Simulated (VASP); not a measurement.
Runs of VASP 6.6.1 on BAs. The structure is that of space group F-43m (No. 216), or close to it. The cells are those of the table. 

| potentials or basis | cell | cutoff (eV) | second run | gap on the mesh (eV) | pressure (GPa) |
| --- | --- | --- | --- | --- | --- |
| VASP PAW PBE potentials, release 64 (B, As) | a = 3.355, b = 3.371 Å, angles 59.8, 60.3, 59.8°, 2 atoms | 520 | - | 0.91 | 2.4 |
| VASP PAW PBE potentials, release 64 (B, As) | a = 3.394 Å, angles 60.0°, 2 atoms | 520 | - | 1.10 | -1.9 |
| VASP PAW PBE potentials, release 64 (B, As) | a = 3.371 Å, angles 60.0°, 2 atoms | 520 | - | 1.08 | 0.9 |
| VASP PAW PBE potentials, release 64 (B, As) | a = 3.326 Å, angles 60.0°, 2 atoms | 520 | - | (b) | (a) |
| VASP PAW PBE potentials, release 64 (B, As) | a = 3.373 Å, angles 60.0°, 2 atoms | 520 | - | 1.08 | 0.7 |
| VASP PAW PBE potentials, release 64 (B, As) | a = 3.416 Å, angles 60.0°, 2 atoms | 520 | - | 1.12 | -4.3 |
| VASP PAW PBE potentials, release 64 (B, As_d) | a = 3.371 Å, angles 60.0°, 2 atoms | 600 | valence_matched | 0.11 | 0.7 |
| VASP PAW PBE potentials, release 64 (B, As) | a = 3.349 Å, angles 60.0°, 2 atoms | 520 | - | 1.05 | 3.9 |
| VASP PAW PBE potentials, release 64 (B, As_d) | a = 3.326 Å, angles 60.0°, 2 atoms | 600 | valence_matched | 1.04 | 6.0 |
| VASP PAW PBE potentials, release 64 (B, As_d) | a = 3.349 Å, angles 60.0°, 2 atoms | 600 | valence_matched | (c) | 2.8 |

Alike in all rows: task single point; level PBEsol; no spin polarisation; k mesh 12 × 12 × 12; smearing gaussian 0.05 eV.

Question: Estimate the missing entries.

Answer: (a) 7.3; (b) 1.03; (c) 1.07.

Caveats: the PAW data sets were made with another functional, which shifts forces and pressure a little.

A k mesh can miss the band edges, and the runs leave out spin-orbit coupling on As.

The runs don't all hold the same shells in valence.

Run times: 8 timed runs behind this (PBEsol single point; inputs of 2 atoms) took 9.1 to 70 s of wall time each (median 13 s), on one MPI rank of various Intel Xeon processors. Launch command: `mpirun -np 1 vasp_std > vasp.out`. The hosts were shared, so the times are rough.
